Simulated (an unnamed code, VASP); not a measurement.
# One calculation of MgCd2SeS2, two programs

```
CELL_PARAMETERS angstrom
-2.35953 2.35953 7.50294
2.35953 -2.35953 7.50294
2.35953 2.35953 -7.50294
ATOMIC_POSITIONS crystal
Mg 0.00000 0.00000 0.00000
Cd 0.31957 0.31957 0.00000
Cd 0.68043 0.68043 0.00000
Se 0.50000 0.50000 0.00000
S 0.25000 0.75000 0.50000
S 0.75000 0.25000 0.50000
```

Alike in both runs: task relaxation of cell and atoms; functional PBE; k mesh 12 × 12 × 12; occupations gaussian, width 0.1 eV; no spin polarisation.

|  | VASP | unnamed code |
| --- | --- | --- |
| version | VASP 6.6.1 | unnamed code |
| potentials or method | VASP PAW PBE potentials, release 64 (Mg, Cd, Se, S) | scalar-relativistic, plane waves, PAW |
| plane-wave cutoff (eV) | 600 | 420 |
| valence electrons in the cell | 44 | 78 |

|  | VASP | unnamed code | unnamed code less VASP |
| --- | --- | --- | --- |
| gap on the k mesh at the Fermi level, each at its own relaxed structure (eV) | none | none | - |
| relaxed volume (Å³/atom) | 28.09 | 27.95 | -0.141 |
| relaxed length of the cell vector where the two differ most in proportion (Å) | 8.249 | 8.236 | -0.0130 |

A gap of «none» marks a metal or a gap that the smearing closes. VASP's potentials hold 44 valence electrons a cell and the unnamed code's 78, so a difference there can come from the potentials and not from the codes.

How long it took:

|  | VASP | unnamed code |
| --- | --- | --- |
| wall time | not given | 263 s |
| run on | 4 cores (one MPI rank each) | 1 thread |
| processor | virtual AMD Turin | Arm Neoverse V1 |
| launch command | `mpirun -np 4 vasp_std > vasp.out` | `dft run input.yaml --threads 1 --pin off --max-ram 2560MiB --backend cpu --events-out ev --progress --plain --runs-dir out` |

Each time is that of a single run on a shared host, so it is rough. The unnamed code's time covers its whole relaxation, of 3 steps. The unnamed code was a development build.
